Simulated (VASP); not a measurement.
**TmI4: single point with PBE**

TmI4:

```xyz
5
Lattice="5.5937 0.0000 0.0000 -2.7968 4.8443 0.0000 0.0000 0.0000 8.9638" Properties=species:S:1:pos:R:3 pbc="T T T"
Tm    0.0000    0.0000    1.2526
I     0.0000    3.2295    2.2428
I     2.7968    1.6148    2.2428
I     0.0000    3.2295    7.4947
I     2.7968    1.6148    7.4947
```

The cell was generated, and may not be a known phase.

| Property | Result |
| --- | --- |
| Program | VASP 6.6.1 |
| Task | single point |
| Functional | PBE |
| Potentials or basis | VASP PAW PBE potentials, release 64 (Tm_3, I), 4f in core |
| Cutoff | 500 eV |
| k mesh | 4 × 4 × 2 |
| Occupations | gaussian, width 0.2 eV |
| Spin | no spin polarisation |
| Dipole correction | no |
| Further INCAR settings | ALGO = Normal; EDIFF = 1e-06; NBANDS = 26 |

```json
{
  "Pressure": "0.2 GPa",
  "Largest force": "0.024 eV/Å",
  "Band gap on the k mesh": "zero (an odd number of electrons rules out a gap without spin polarisation)"
}
```

Forces in eV/Å, atoms in the order of the input:
```
Tm   0.000  0.000  0.024
I    0.000  0.000  0.005
I    0.000  0.000  0.005
I    0.000  0.000 -0.017
I    0.000  0.000 -0.017
```

Stress tensor (GPa, compression positive):
```
0.35 0.00 0.00
0.00 0.35 0.00
0.00 0.00 0.00
```

Levels at points of the mesh, in eV from the Fermi level:
```
           k point  band 14  band 15  band 16  band 17  band 18  band 19  band 20  band 21  band 22  band 23
(0.00, 0.00, 0.00)    -2.70    -2.63    -2.45    -1.19    -1.19    -0.70    -0.09     1.47     1.47     1.62
(0.50, 0.00, 0.00)    -2.17    -2.02    -1.88    -1.47    -0.96     0.17     0.53     0.81     0.83     1.14
(0.00, 0.00, 0.50)    -2.70    -2.70    -2.37    -1.20    -1.20    -0.83     0.00     1.47     1.47     1.64
(0.50, 0.00, 0.50)    -2.26    -2.17    -1.87    -1.65    -0.96     0.16     0.53     0.82     0.85     1.17
```

Wall time 44 s on 1 thread of AMD EPYC 9R45 96-Core Processor (Zen 5), on a shared host, peak memory 0.32 GiB.

Caveat: spin-orbit coupling is left out, which moves the levels of the heavy elements; this functional lacks dispersion, which binds layers or chains, so the pressure and a relaxed spacing across them are unreliable; the 4f electrons are frozen in the core, so they carry no moment and show no levels; an odd number of electrons without spin polarisation forces a metal; a magnetic or distorted state may lie lower; the run has no spin polarisation. Spin polarisation is off, so any magnetic state and its effect on volume and gap are missing.
